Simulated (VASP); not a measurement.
Wanted: the native input for a VASP 6.6.1 run.

| Property | Result |
| --- | --- |
| Task | single point |
| Functional | PBE |
| Potentials or basis | VASP PAW PBE potentials, release 64 (Ba_sv, B_h) |
| Cutoff | 1230 eV |
| k mesh | 6 × 6 × 4 |
| Occupations | gaussian, width 0.1 eV |
| Spin | no spin polarisation |
| Dipole correction | no |
| Further INCAR settings | ALGO = Normal; EDIFF = 1e-06; NBANDS = 22 |

The structure of BaB5 lies in POSCAR:

```
BaB5
1.0
    4.8513287400      0.0000000000      0.0000000000
   -2.4256643700      4.2013739300      0.0000000000
    0.0000000000      0.0000000000      3.9816478800
Ba B
1 5
Direct
    0.0000000000      0.0000000000      0.0000000000
    0.5000000000      0.0000000000      0.5000000000
    0.5000000000      0.5000000000      0.5000000000
    0.0000000000      0.5000000000      0.5000000000
    0.3333333300      0.6666666700      0.0000000000
    0.6666666700      0.3333333300      0.0000000000
```

The cell was generated, and may not be a known phase.

The input as run:

INCAR

```
PREC = Accurate
ENCUT = 1230
EDIFF = 1E-6
ISMEAR = 0
SIGMA = 0.1
LREAL = F
LASPH = T
NELM = 120
ALGO = Normal
ISIF = 2
LWAVE = F
LCHARG = F
GGA = PE
NBANDS = 22
GGA_COMPAT = F
```

KPOINTS

```
regular mesh
0
Gamma
  6 6 4
```

Potentials or basis: VASP PAW PBE potentials, release 64 (Ba_sv, B_h).

Command:

```sh
$ cat potpaw_PBE.64/Ba_sv/POTCAR potpaw_PBE.64/B_h/POTCAR > POTCAR
$ mpirun -np 1 vasp_std > vasp.out
```

Results of the run:

| Item | Value |
| --- | --- |
| Pressure | -14.0 GPa |
| Band gap on the k mesh | zero (an odd number of electrons rules out a gap without spin polarisation) |

Caveat: the k points lie up to 0.39 Å⁻¹ apart, too coarse for converged energies and pressures of a metal; spin-orbit coupling is left out, which moves the levels of the heavy elements; an odd number of electrons without spin polarisation forces a metal; a magnetic or distorted state may lie lower.

Run time: 98 s on 1 thread of AMD EPYC 7R13 Processor (Zen 3), on a shared host, peak memory 0.41 GiB.
